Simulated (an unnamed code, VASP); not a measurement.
## Two plane-wave programs on CsPbCl3

```
Cs Pb Cl
1.0
     5.67550   -0.60734   -0.60734
    -0.60734    5.67550   -0.60734
    -0.60734   -0.60734    5.67550
Cs Pb Cl
1 1 3
Direct
  0.00000 0.00000 0.00000
  0.50000 0.50000 0.50000
  0.00000 0.50000 0.50000
  0.50000 0.00000 0.50000
  0.50000 0.50000 0.00000
```

Alike in both runs: task single point; functional PBE; k mesh 6 × 6 × 6; occupations gaussian, width 0.05 eV; no spin polarisation.

|  | VASP | unnamed code |
| --- | --- | --- |
| version | VASP 6.6.1 | unnamed code |
| potentials or method | VASP PAW PBE potentials, release 64 (Cs_sv, Pb_d, Cl) | scalar-relativistic, plane waves, PAW |
| plane-wave cutoff (eV) | 520 | 420 |
| valence electrons in the cell | 44 | 44 |

VASP gave:

```
gap on the k mesh at the Fermi level (eV)                     : 1.24
least direct gap on the mesh (eV)                             : 1.24
pressure (GPa)                                                : 1.1
traceless stress, the component that is largest in VASP (GPa) : 1.53
```

Which values does the unnamed code return?

gap on the k mesh at the Fermi level (eV): 1.24; least direct gap on the mesh (eV): 1.24; pressure (GPa): 1.1; traceless stress, the component that is largest in VASP (GPa): 1.52.

Neither program's run includes spin-orbit coupling.

How long it took:

|  | VASP | unnamed code |
| --- | --- | --- |
| wall time | not given | 11 s |
| run on | 1 core | 1 thread |
| processor | virtual AMD Turin | Arm Neoverse V1 |
| launch command | `mpirun -np 1 vasp_std > vasp.out` | `dft run input.yaml --threads 1 --pin off --max-ram 2560MiB --backend cpu --events-out ev --progress --plain --runs-dir out` |

Each run was timed once on a shared host, so it is rough. A run may also have computed things that aren't shown. The unnamed code was a development build.
